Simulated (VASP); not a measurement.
A run of VASP 6.6.1:

Contents of INCAR:

```
SYSTEM = SiO2
ALGO = Normal
EDIFF = 1E-6
ENCUT = 600
GGA = PE
GGA_COMPAT = .False.
ISIF = 2
ISMEAR = 0
LASPH = .True.
LCHARG = .False.
LREAL = .False.
LWAVE = .False.
NBANDS = 25
NELM = 120
PREC = Accurate
SIGMA = 0.02
```

Contents of KPOINTS:

```
k-points
0
Gamma
  6 6 8
  0 0 0
```

The input POSCAR:

```
SiO2
1.0
    4.4817725152      0.0000000000      0.0000000000
    0.0000000000      4.4817725152      0.0000000000
    0.0000000000      0.0000000000      2.6235842774
Si O
2 4
Direct
    0.0000000000      0.0000000000      0.0000000000
    0.5000000000      0.5000000000      0.5000000000
    0.6842034546      0.6842034546      0.0000000000
    0.3157965454      0.3157965454      0.0000000000
    0.8157965454      0.1842034546      0.5000000000
    0.1842034546      0.8157965454      0.5000000000
```

Potentials or basis: VASP PAW PBE potentials, release 64 (Si, O).

Command:

```bash
$ cat potpaw_PBE.64/Si/POTCAR potpaw_PBE.64/O/POTCAR > POTCAR
$ mpirun -np 1 vasp_std > vasp.out
```

Hardware: 1 thread of Intel(R) Xeon(R) Processor (Emerald Rapids), on a shared host.

Estimate the wall time of this run.

Run time: 46 s on 1 thread of Intel(R) Xeon(R) Processor (Emerald Rapids), with other jobs on the host, peak memory 0.21 GiB. Counts: scf iterations 13, k points 50.
